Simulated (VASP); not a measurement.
# Ba3B2 (Pm-3m) in VASP: a series of runs

Runs on Ba3B2. Level: PBE+D3(BJ). Tasks: single point.

Program: VASP 6.6.1. These are calculated values, not measurements. Logs are shortened: lines on timing, memory, paths and dates and some standing lists are left out, and cuts for length are marked.

### 1 The cell of the first run

Symmetry: Pm-3m, No. 221, cubic system. Conventional cell: a = 5.591 Å, b = 5.591 Å, c = 5.591 Å, α = 90.00°, β = 90.00°, γ = 90.00°. Within 3.7 Å of Ba (site symmetry 4/mmm) lie 2 B at 2.80 Å. B (site symmetry m-3m) has 12 Ba at 3.95 Å and 8 B at 4.84 Å within 5.2 Å. B (site symmetry m-3m) has 6 Ba at 2.80 Å within 3.7 Å.

### 2 Single point, PBE+D3(BJ)

Contents of INCAR:

```
SYSTEM = Ba3B2
PREC = Accurate
ENCUT = 500
EDIFF = 1E-6
ISMEAR = 0
SIGMA = 0.1
LREAL = .False.
LASPH = .True.
NELM = 120
ALGO = Normal
ISIF = 2
LWAVE = .False.
LCHARG = .False.
GGA = PE
IVDW = 12
NBANDS = 26
GGA_COMPAT = .False.
```

Contents of KPOINTS:

```
regular mesh
0
Gamma
  8 8 8
  0 0 0
```

Contents of POSCAR:

```
Ba3B2
1.0
    5.5906228975      0.0000000000      0.0000000000
    0.0000000000      5.5906228975      0.0000000000
    0.0000000000      0.0000000000      5.5906228975
Ba B
3 2
Direct
    0.5000000000      0.0000000000      0.0000000000
    0.0000000000      0.5000000000      0.0000000000
    0.0000000000      0.0000000000      0.5000000000
    0.5000000000      0.5000000000      0.5000000000
    0.0000000000      0.0000000000      0.0000000000
```

Potentials or basis: VASP PAW PBE potentials, release 64 (Ba_sv, B).

The run is started by

```console
$ cat potpaw_PBE.64/Ba_sv/POTCAR potpaw_PBE.64/B/POTCAR > POTCAR
$ mpirun -np 1 vasp_std > vasp.out
```

OUTCAR:

```text
SYSTEM = Ba3B2
   PREC = Accurate
   ENCUT = 500
   EDIFF = 1E-6
   ISMEAR = 0
   LREAL = .False.
   LASPH = .True.
   NELM = 120
   ISIF = 2
   GGA = PE
   IVDW = 12
 IVDW          = 12

 ion  position               nearest neighbor table
   1  0.500  0.000  0.000-   5 2.80   5 2.80   2 3.95   3 3.95   2 3.95   2 3.95   3 3.95   3 3.95
                             3 3.95   2 3.95
   2  0.000  0.500  0.000-   5 2.80   5 2.80   1 3.95   3 3.95   1 3.95   3 3.95   3 3.95   3 3.95
                             1 3.95   1 3.95
   3  0.000  0.000  0.500-   5 2.80   5 2.80   1 3.95   1 3.95   2 3.95   2 3.95   2 3.95   2 3.95
                             1 3.95   1 3.95
   4  0.500  0.500  0.500-
   5  0.000  0.000  0.000-   1 2.80   2 2.80   3 2.80   3 2.80   2 2.80   1 2.80

  LATTYP: Found a simple cubic cell.
 ALAT       =     5.5906228975

  Lattice vectors:

 A1 = (   5.5906228975,   0.0000000000,   0.0000000000)
 A2 = (   0.0000000000,   5.5906228975,   0.0000000000)
 A3 = (   0.0000000000,   0.0000000000,   5.5906228975)

Analysis of symmetry for initial positions (statically):
=====================================================================
 Subroutine PRICEL returns:
 Original cell was already a primitive cell.

 Routine SETGRP: Setting up the symmetry group for a
 simple cubic supercell.

 Subroutine GETGRP returns: Found 48 space group operations
 (whereof 48 operations were pure point group operations)
 out of a pool of 48 trial point group operations.

The static configuration has the point symmetry O_h .

Analysis of symmetry for dynamics (positions and initial velocities):
=====================================================================
 Subroutine PRICEL returns:
 Original cell was already a primitive cell.

 Routine SETGRP: Setting up the symmetry group for a
 simple cubic supercell.

 Subroutine GETGRP returns: Found 48 space group operations
 (whereof 48 operations were pure point group operations)
 out of a pool of 48 trial point group operations.

The dynamic configuration has the point symmetry O_h .

 Subroutine INISYM returns: Found 48 space group operations
 (whereof 48 operations are pure point group operations),
 and found     1 'primitive' translations

----------------------------------------------------------------------------------------

                                     Primitive cell

  volume of cell :     174.7353

  direct lattice vectors                    reciprocal lattice vectors
     5.590622898  0.000000000  0.000000000     0.178870945  0.000000000  0.000000000
     0.000000000  5.590622898  0.000000000     0.000000000  0.178870945  0.000000000
     0.000000000  0.000000000  5.590622898     0.000000000  0.000000000  0.178870945

  length of vectors
     5.590622898  5.590622898  5.590622898     0.178870945  0.178870945  0.178870945

  position of ions in fractional coordinates (direct lattice)
     0.500000000  0.000000000  0.000000000
     0.000000000  0.500000000  0.000000000
     0.000000000  0.000000000  0.500000000
     0.500000000  0.500000000  0.500000000
     0.000000000  0.000000000  0.000000000

  ion indices of the primitive-cell ions
   primitive index   ion index
                 1           1
                 2           2
                 3           3
                 4           4
                 5           5

----------------------------------------------------------------------------------------

 KPOINTS: regular mesh

Automatic generation of k-mesh.
 Grid dimensions read from file:
 generate k-points for:    8    8    8

 Generating k-lattice:

  Cartesian coordinates                     Fractional coordinates (reciprocal lattice)
     0.022358868  0.000000000  0.000000000     0.125000000  0.000000000  0.000000000
     0.000000000  0.022358868  0.000000000     0.000000000  0.125000000  0.000000000
     0.000000000  0.000000000  0.022358868     0.000000000  0.000000000  0.125000000

  Length of vectors
     0.022358868  0.022358868  0.022358868

  Shift w.r.t. Gamma in fractional coordinates (k-lattice)
     0.000000000  0.000000000  0.000000000

 Subroutine IBZKPT returns following result:
 ===========================================

 Found     35 irreducible k-points:

 Following reciprocal coordinates:
            Coordinates               Weight
  0.000000  0.000000  0.000000      1.000000
  0.125000  0.000000  0.000000      6.000000
  0.250000  0.000000  0.000000      6.000000
  0.375000  0.000000  0.000000      6.000000
  0.500000  0.000000  0.000000      3.000000
  0.125000  0.125000  0.000000     12.000000
[... 16 lines left out ...]
  0.375000  0.375000  0.125000     24.000000
  0.500000  0.375000  0.125000     24.000000
 [... further k-points ...]
   k-points           NKPTS =     35   k-points in BZ     NKDIM =     35   number of bands    NBANDS=     26
   number of dos      NEDOS =    301   number of ions     NIONS =      5
   total plane-waves  NPLWV =  74088
   dimension x,y,z NGX =    42 NGY =   42 NGZ =   42
   dimension x,y,z NGXF=    84 NGYF=   84 NGZF=   84
   ions per type =               3   2
   NGX,Y,Z   is equivalent  to a cutoff of  12.49, 12.49, 12.49 a.u.
   NGXF,Y,Z  is equivalent  to a cutoff of  24.98, 24.98, 24.98 a.u.
 SYSTEM =  Ba3B2
   PREC   = accura    normal or accurate (medium, high low for compatibility)
   ISTART =      0    job   : 0-new  1-cont  2-samecut
   ICHARG =      2    charge: 1-file 2-atom 10-const
   ISPIN  =      1    spin polarized calculation?
   LNONCOLLINEAR =      F non collinear calculations
   LSORBIT =      F    spin-orbit coupling
   LASPH  =      T    aspherical Exc in radial PAW
   ENCUT  =  500.0 eV  36.75 Ry    6.06 a.u.  10.19 10.19 10.19*2*pi/ulx,y,z
   NELM   =    120;   NELMIN=  2; NELMDL= -5     # of ELM steps
   EDIFF  = 0.1E-05   stopping-criterion for ELM
   LREAL  =      F    real-space projection
   EDIFFG = 0.1E-04   stopping-criterion for IOM
   NSW    =      0    number of steps for IOM
   IBRION =     -1    ionic relax: 0-MD 1-quasi-New 2-CG
   NFREE  =      0    steps in history (QN), initial steepest desc. (CG)
   ISIF   =      2    stress and relaxation
   ISYM   =      2    0-nonsym 1-usesym 2-fastsym
   POTIM  = 0.5000    time-step for ionic-motion
   TEBEG  =    0.0;   TEEND  =   0.0 temperature during run
   PSTRESS=    0.0 pullay stress
   NELECT =      36.0000    total number of electrons
   NUPDOWN=      -1.0000    fix difference up-down
   EMIN   =  10.00;   EMAX   =-10.00  energy-range for DOS
   EFERMI =   0.00;   METHOD = LEGACY
   ISMEAR =     0;   SIGMA  =   0.10  broadening in eV -4-tet -1-fermi 0-gaus
   EFERMI_NEDOS =   21; number of points for ismear=-14 and -15
   IALGO  =     38    algorithm
   IMIX   =      4    mixing-type and parameters
     AMIX     =   0.40;   BMIX     =  1.00
     AMIX_MAG =   1.60;   BMIX_MAG =  1.00
  volume/ion in A,a.u.               =      34.95       235.83
  Fermi-wavevector in a.u.,A,eV,Ry     =   0.966901  1.827178 12.720061  0.934898
  Thomas-Fermi vector in A             =   2.096742
   LORBIT       =      0    0 simple, 1 ext, 2 COOP (PROOUT), +10 PAW based schemes
   GGA     = PE    functional components
   LHFCALC =     F    Hartree Fock is set to
   AEXX    =    0.0000 exact exchange contribution
   IVDW    =    12    specifies the selected vdW correction
   LEPSILON=     F    determine dielectric tensor
   LRPA    =     F    only Hartree local field effects (RPA)
 non-spin polarized calculation
 Gauss-broadening in eV      SIGMA  =   0.10
  energy-cutoff  :      500.00
  volume of cell :      174.74
 maximum number of plane-waves:      4468
 NGX is ok and might be reduce to    42

 number of electron      35.9999996 magnetization

 Free energy of the ion-electron system (eV)
  ---------------------------------------------------
  ext. energy  EPLUGINS =         0.00000000
  ---------------------------------------------------
  free energy    TOTEN  =       -13.42052091 eV

  energy without entropy =      -13.36840497  energy(sigma->0) =      -13.39446294

 E-fermi :   2.0284     XC(G=0):  -8.2950

 val. band max:        2.0275980930   @ k =   0.1250   0.1250   0.0000
 cond. band min:       2.0288847673   @ k =   0.3750   0.1250   0.0000
 fundamental gap:      0.0012866744
 Fermi energy:         2.0284336793

 k-point     1 :       0.0000    0.0000    0.0000
  band No.  band energies     occupation
      1     -26.1285      2.00000
      2     -25.9373      2.00000
      3     -25.9373      2.00000
      4     -11.8246      2.00000
      5     -11.8246      2.00000
      6     -11.8246      2.00000
[... 18 lines left out ...]
     25       3.6847      0.00000
     26       3.6847      0.00000

 k-point     2 :       0.1250    0.0000    0.0000
  band No.  band energies     occupation
      1     -26.1221      2.00000
      2     -25.9438      2.00000
      3     -25.9372      2.00000
      4     -11.8058      2.00000
      5     -11.8058      2.00000
      6     -11.8001      2.00000
[... 18 lines left out ...]
     25       3.7955      0.00000
     26       3.7955      0.00000

 k-point     3 :       0.2500    0.0000    0.0000
  band No.  band energies     occupation
      1     -26.1044      2.00000
      2     -25.9619      2.00000
      3     -25.9370      2.00000
      4     -11.7550      2.00000
      5     -11.7550      2.00000
      6     -11.7268      2.00000
[... 572 lines left out ...]
 k-point    23 :       0.3750    0.3750    0.1250
  band No.  band energies     occupation
      1     -26.0380      2.00000
      2     -25.9913      2.00000
      3     -25.9730      2.00000
      4     -12.0228      2.00000
      5     -11.6455      2.00000
      6     -11.4719      2.00000
[... 18 lines left out ...]
     25       4.7722      0.00000
     26       5.3313      0.00000

 k-point    24 :       0.5000    0.3750    0.1250
  band No.  band energies     occupation
      1     -26.0235      2.00000
      2     -26.0006      2.00000
      3     -25.9780      2.00000
      4     -12.0455      2.00000
      5     -11.6764      2.00000
      6     -11.4615      2.00000
[... 18 lines left out ...]
     25       4.9645      0.00000
     26       5.0381      0.00000

 [... further k-points ...]

------------------------ aborting loop because EDIFF is reached ----------------------------------------

 Edisp (eV)   -1.13114

 E8    (eV) :    -0.5956

  FORCE on cell =-STRESS in cart. coord.  units (eV):
  Direction    XX          YY          ZZ          XY          YZ          ZX
  --------------------------------------------------------------------------------------
  -------------------------------------------------------------------------------------
  Total       0.47937     0.47937     0.47937     0.00000    -0.00000     0.00000
  in kB       4.39540     4.39540     4.39540     0.00000    -0.00000     0.00000
  external pressure =        4.40 kB  Pullay stress =        0.00 kB

 VOLUME and BASIS-vectors are now :
 -----------------------------------------------------------------------------
  energy-cutoff  :      500.00
  volume of cell :      174.74
      direct lattice vectors                 reciprocal lattice vectors
     5.590622898  0.000000000  0.000000000     0.178870945  0.000000000  0.000000000
     0.000000000  5.590622898  0.000000000     0.000000000  0.178870945  0.000000000
     0.000000000  0.000000000  5.590622898     0.000000000  0.000000000  0.178870945

 POSITION                                       TOTAL-FORCE (eV/Angst)
 -----------------------------------------------------------------------------------
      2.79531      0.00000      0.00000         0.000000      0.000000      0.000000
      0.00000      2.79531      0.00000         0.000000      0.000000      0.000000
      0.00000      0.00000      2.79531         0.000000      0.000000      0.000000
      2.79531      2.79531      2.79531         0.000000      0.000000      0.000000
      0.00000      0.00000      0.00000         0.000000      0.000000      0.000000
 -----------------------------------------------------------------------------------
    total drift:                                0.000000      0.000000     -0.000000

  FREE ENERGIE OF THE ION-ELECTRON SYSTEM (eV)
  ---------------------------------------------------
  free  energy   TOTEN  =       -14.5516625358 eV

  energy  without entropy=      -14.4995465981  energy(sigma->0) =      -14.52560457
```

Wall time 3.1 min (1 thread of Intel Xeon 8481C, shared host); peak memory 0.33 GiB.

What came out:

```
Free energy                : -14.5517 eV
Pressure                   : 0.4 GPa
Band gap on the k mesh     : zero (bands 18 and 19 overlap by 0.76 eV)
Dispersion energy per atom : -0.226 eV
```

Caveat: three body term missing; spin-orbit coupling is left out, which moves the levels of the heavy elements.

### 3 Single point, PBE+D3(BJ)

This run uses another cell than the first one, of 37.23 Å³/atom.

Contents of INCAR:

```
SYSTEM = Ba3B2
  PREC = Accurate
  ENCUT = 500
  EDIFF = 1E-6
  ISMEAR = 0
  SIGMA = 0.1
  LREAL = .FALSE.
  LASPH = .TRUE.
  NELM = 120
  ALGO = Normal
  ISIF = 2
  LWAVE = .FALSE.
  LCHARG = .FALSE.
  GGA = PE
  IVDW = 12
  NBANDS = 26
  GGA_COMPAT = .FALSE.
```

Contents of KPOINTS:

```
regular mesh
0
G
  8 8 8
  0 0 0
```

Changes to POSCAR since step 2:

```diff
@@ -2,5 +2,5 @@
 1.0
-    5.5906228975      0.0000000000      0.0000000000
-    0.0000000000      5.5906228975      0.0000000000
-    0.0000000000      0.0000000000      5.5906228975
+    5.7096353437      0.0000000000      0.0000000000
+    0.0000000000      5.7096353437      0.0000000000
+    0.0000000000      0.0000000000      5.7096353437
 Ba B
```

Potentials or basis: VASP PAW PBE potentials, release 64 (Ba_sv, B).

The run is started by

```console
$ cat potpaw_PBE.64/Ba_sv/POTCAR potpaw_PBE.64/B/POTCAR > POTCAR
$ mpirun -np 1 vasp_std > vasp.out
```

Run time: 5.1 min. Hardware: 1 thread of Intel Xeon (Emerald Rapids), shared host; peak memory 0.33 GiB.

It converged, with:

* Free energy: -14.5372 eV
* Pressure: -0.8 GPa
* Band gap on the k mesh: zero (bands 18 and 19 overlap by 0.73 eV)
* Dispersion energy per atom: -0.212 eV

Levels at points of the mesh, in eV from the Fermi level:
```
           k point  band 14  band 15  band 16  band 17  band 18  band 19  band 20  band 21  band 22  band 23
(0.00, 0.00, 0.00)    -5.01     0.35     0.35     0.49     0.49     0.49     0.66     0.66     0.66     0.78
(0.50, 0.00, 0.00)    -4.75    -1.19    -0.95     0.05     0.05     0.61     0.61     0.81     1.57     1.84
(0.50, 0.50, 0.00)    -4.56    -1.52    -1.52    -0.35    -0.35    -0.24     0.07     2.25     2.25     2.31
(0.50, 0.50, 0.50)    -3.69    -1.86    -1.86    -1.86     0.26     0.26     0.26     1.88     2.03     2.03
```

Caveat: three body term missing; spin-orbit coupling is left out, which moves the levels of the heavy elements.
